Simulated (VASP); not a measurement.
# PbS (Cmcm) in VASP: notebook, part 2 of 2

VASP 6.6.1.

### Step 4. Relaxation of cell and atoms, BLYP+D4

This run uses another cell than the first one, of 26.66 Å³/atom.

File INCAR:

```
  PREC = Accurate
  ENCUT = 600
  EDIFF = 1E-7
  ISMEAR = -1
  SIGMA = 0.05
  LREAL = False
  LASPH = True
  NELM = 80
  ALGO = Normal
  ISIF = 3
  LWAVE = False
  LCHARG = False
  GGA = B5
  ALDAX = 1.0
  AGGAX = 1.0
  AGGAC = 1.0
  ALDAC = 0.0
  IVDW = 13
  VDW_S6 = 1.0
  VDW_S8 = 2.34076671
  VDW_A1 = 0.44488865
  VDW_A2 = 4.0933009
  IBRION = 2
  NSW = 60
  EDIFFG = -0.01
```

File KPOINTS:

```
Automatic mesh
0
Gamma
  7 7 6
```

File POSCAR:

```
PbS
1.0
    2.0799526950     -5.9912968650      0.0000000000
    2.0799526950      5.9912968650      0.0000000000
    0.0000000000      0.0000000000      4.2793209400
Pb S
2 2
Direct
    0.1305633500      0.8694366500      0.2500000000
    0.8694366500      0.1305633500      0.7500000000
    0.3547970900      0.6452029100      0.2500000000
    0.6452029100      0.3547970900      0.7500000000
```

Potentials or basis: VASP PAW PBE potentials, release 64 (Pb_d, S).

Run with:

```
cat potpaw_PBE.64/Pb_d/POTCAR potpaw_PBE.64/S/POTCAR > POTCAR
mpirun -np 1 vasp_std > vasp.out
```

OUTCAR:

```text
PREC = Accurate
   ENCUT = 600
   EDIFF = 1E-7
   ISMEAR = -1
   LREAL = False
   LASPH = True
   NELM = 80
   ISIF = 3
   GGA = B5
   IVDW = 13
   IBRION = 2
   NSW = 60
   EDIFFG = -0.01

 ion  position               nearest neighbor table
   1  0.131  0.869  0.250-   3 2.69   4 2.99   4 2.99   4 2.99   4 2.99   2 3.79   2 3.79   2 4.13
                             2 4.13   2 4.13   2 4.13
   2  0.869  0.131  0.750-   4 2.69   3 2.99   3 2.99   3 2.99   3 2.99   1 3.79   1 3.79   1 4.13
                             1 4.13   1 4.13   1 4.13
   3  0.355  0.645  0.250-   1 2.69   2 2.99   2 2.99   2 2.99   2 2.99
   4  0.645  0.355  0.750-   2 2.69   1 2.99   1 2.99   1 2.99   1 2.99

  LATTYP: Found a base centered orthorhombic cell.
 ALAT       =     4.1599053900
 B/A-ratio  =     2.8804966956
 C/A-ratio  =     1.0287063139

  Lattice vectors:

 A1 = (   2.0799526950,  -5.9912968650,   0.0000000000)
 A2 = (   2.0799526950,   5.9912968650,   0.0000000000)
 A3 = (   0.0000000000,   0.0000000000,   4.2793209400)

Analysis of symmetry for initial positions (statically):
=====================================================================
 Subroutine PRICEL returns:
 Original cell was already a primitive cell.

 Routine SETGRP: Setting up the symmetry group for a
 base centered orthorhombic supercell.

 Subroutine GETGRP returns: Found  8 space group operations
 (whereof  4 operations were pure point group operations)
 out of a pool of  8 trial point group operations.

The static configuration has the point symmetry C_2h.
 The point group associated with its full space group is D_2h.

Analysis of symmetry for dynamics (positions and initial velocities):
=====================================================================
 Subroutine PRICEL returns:
 Original cell was already a primitive cell.

 Routine SETGRP: Setting up the symmetry group for a
 base centered orthorhombic supercell.

 Subroutine GETGRP returns: Found  8 space group operations
 (whereof  4 operations were pure point group operations)
 out of a pool of  8 trial point group operations.

The dynamic configuration has the point symmetry C_2h.
 The point group associated with its full space group is D_2h.

 Subroutine INISYM returns: Found  8 space group operations
 (whereof  4 operations are pure point group operations),
 and found     1 'primitive' translations

[... 127 lines left out ...]
   LEPSILON=     F    determine dielectric tensor
   LRPA    =     F    only Hartree local field effects (RPA)
 conjugate gradient relaxation of ions
 non-spin polarized calculation
  energy-cutoff  :      600.00
  volume of cell :      106.65
 maximum number of plane-waves:      3581
 NGX is ok and might be reduce to    54

--------------------------------------- Ionic step        1  -------------------------------------------

 number of electron      40.0000000 magnetization

 Free energy of the ion-electron system (eV)
  ---------------------------------------------------
  ext. energy  EPLUGINS =         0.00000000
  ---------------------------------------------------
  free energy    TOTEN  =       -15.18785660 eV

  energy without entropy =      -15.18785649  energy(sigma->0) =      -15.18785654

------------------------ aborting loop because EDIFF is reached ----------------------------------------

  DFT-D4 for vdW energy calculation

  Edisp (eV):   -2.80943
[... 111 lines left out ...]
  FREE ENERGIE OF THE ION-ELECTRON SYSTEM (eV)
  ---------------------------------------------------
  free  energy   TOTEN  =       -18.0289070860 eV

  energy  without entropy=      -18.0289069051  energy(sigma->0) =      -18.02890700

 E-fermi :   5.0304     XC(G=0):  -8.6778

 val. band max:        4.3916388160   @ k =   0.2857   0.1429   0.0000
 cond. band min:       5.6103715063   @ k =   0.4286   0.4286   0.0000
 fundamental gap:      1.2187326903
 Fermi energy:         5.0304082978

 k-point     1 :       0.0000    0.0000    0.0000
  band No.  band energies     occupation
      1     -11.9201      2.00000
      2     -11.8781      2.00000
      3     -11.8777      2.00000
      4     -11.8639      2.00000
      5     -11.8360      2.00000
      6     -11.8308      2.00000
[... 637 lines left out ...]
     23       7.1864      0.00000
     24       8.5686      0.00000

 [... further k-points ...]

[... ionic steps 4 to 38 ...]

--------------------------------------- Ionic step       39  -------------------------------------------

 number of electron      39.9999998 magnetization

------------------------ aborting loop because EDIFF is reached ----------------------------------------
[... 79 lines left out ...]
--------------------------------------- Ionic step       41  -------------------------------------------

 number of electron      39.9999998 magnetization

 Free energy of the ion-electron system (eV)
  ---------------------------------------------------
  ext. energy  EPLUGINS =         0.00000000
  ---------------------------------------------------
  free energy    TOTEN  =       -15.30217225 eV

  energy without entropy =      -15.30217218  energy(sigma->0) =      -15.30217222

 E-fermi :   5.2521     XC(G=0):  -8.7450

 val. band max:        4.5328818628   @ k =   0.0000   0.0000   0.5000
 cond. band min:       5.9193112128   @ k =   0.2857   0.1429   0.0000
 fundamental gap:      1.3864293500
 Fermi energy:         5.2521388320

 k-point     1 :       0.0000    0.0000    0.0000
  band No.  band energies     occupation
      1     -11.7166      2.00000
      2     -11.6605      2.00000
      3     -11.6582      2.00000
      4     -11.6435      2.00000
      5     -11.6251      2.00000
      6     -11.6150      2.00000
[... 674 lines left out ...]
  FREE ENERGIE OF THE ION-ELECTRON SYSTEM (eV)
  ---------------------------------------------------
  free  energy   TOTEN  =       -18.1473519031 eV

  energy  without entropy=      -18.1473518340  energy(sigma->0) =      -18.14735187

 reached required accuracy - stopping structural energy minimisation
```

Wall time 64 min (1 thread of Intel Xeon 6975P-C (Granite Rapids), shared host); peak memory 0.44 GiB.

What came out:

```
Free energy                           : -18.1474 eV
Relaxed volume                        : 28.46 Å³/atom
Relaxed cell                          : a = 6.397 Å, b = 6.397 Å, c = 4.448 Å, α = 90.00°, β = 90.00°, γ = 141.29°
Space group after relaxing (to 0.1 Å) : Cmcm (No. 63)
Energy gained by relaxing             : 37.5 meV/atom
Ionic steps                           : 41
Pressure after relaxing               : 0.0 GPa
Largest force after relaxing          : 0.005 eV/Å
Band gap on the k mesh                : 1.39 eV
Dispersion energy per atom            : -0.711 eV
```

Forces on the atoms (eV/Å):
```
Pb   0.000  0.005  0.000
Pb   0.000 -0.005  0.000
S    0.000  0.005  0.000
S    0.000 -0.005  0.000
```

The path:
```
step  energy change (eV)  largest force (eV/Å)  pressure (GPa)  volume (Å³)
   1              0.0000                0.2541            1.00       106.65
   3             -0.0316                0.3407            3.22       111.14
   5             -0.0928                0.5712            3.05       113.92
   7             -0.0926                0.5158           -2.06       115.86
   9             -0.1034                0.5192           -0.05       114.94
  11             -0.1353                0.3106            0.01       114.42
  13             -0.1431                0.1337            0.07       114.05
  15             -0.1444                0.1040           -0.03       114.09
  17             -0.1473                0.0146           -0.67       114.66
  19             -0.1483                0.0391            0.03       114.26
  21             -0.1484                0.0394            0.01       114.26
  23             -0.1490                0.0465            0.04       114.16
  25             -0.1492                0.0524            0.08       114.09
  27             -0.1494                0.0358           -0.18       114.19
  29             -0.1497                0.0206            0.05       114.08
  31             -0.1498                0.0106            0.02       114.09
  33             -0.1498                0.0132           -0.08       114.12
  35             -0.1498                0.0112           -0.04       114.09
  37             -0.1500                0.0079            0.10       113.88
  39             -0.1500                0.0123           -0.04       113.91
  41             -0.1501                0.0053            0.02       113.83
```

Final structure:
```cif
data_structure
_symmetry_space_group_name_H-M 'P 1'
_symmetry_Int_Tables_number 1
_cell_length_a 6.3968
_cell_length_b 6.3968
_cell_length_c 4.4480
_cell_angle_alpha 90.000
_cell_angle_beta 90.000
_cell_angle_gamma 141.285
_cell_volume 113.83
loop_
_atom_site_label
_atom_site_type_symbol
_atom_site_fract_x
_atom_site_fract_y
_atom_site_fract_z
_atom_site_occupancy
Pb1 Pb 0.13313 0.86687 0.25000 1
Pb2 Pb 0.86687 0.13313 0.75000 1
S1 S 0.35930 0.64070 0.25000 1
S2 S 0.64070 0.35930 0.75000 1
```

Caveat: the PAW data sets were made with another functional, which shifts forces and pressure a little; spin-orbit coupling is left out, which moves the levels of the heavy elements. A k mesh can miss the band edges.

### Step 5. Summary

```tsv
task	level	cell	cutoff (eV)	gap on the mesh (eV)	pressure (GPa)	relaxed volume (Å³/atom)
single point	PBE exchange alone	a = 8.996, b = 8.996, c = 4.530 Å, angles 90.0, 90.0, 150.9°, 4 atoms, atomic positions A	520	1.68	0.0	-
relaxation of cell and atoms	BLYP+D3(BJ)	relaxed from a = 6.342, b = 6.342, c = 4.279 Å, angles 90.0, 90.0, 141.7°, 4 atoms, atomic positions B	600	1.27	0.0	25.98
relaxation of cell and atoms	BLYP+D4	relaxed from a = 6.342, b = 6.342, c = 4.279 Å, angles 90.0, 90.0, 141.7°, 4 atoms, atomic positions B	600	1.39	0.0	28.46
```

Alike in all rows: potentials or basis VASP PAW PBE potentials, release 64 (Pb_d, S); no spin polarisation; k mesh 7 × 7 × 6; smearing fermi-dirac 0.05 eV.

Caveats: spin-orbit coupling is left out, which moves the levels of the heavy elements; the PAW data sets were made with another functional, which shifts forces and pressure a little (at least some runs).

Absolute energies hang on the potentials; compare differences alone.
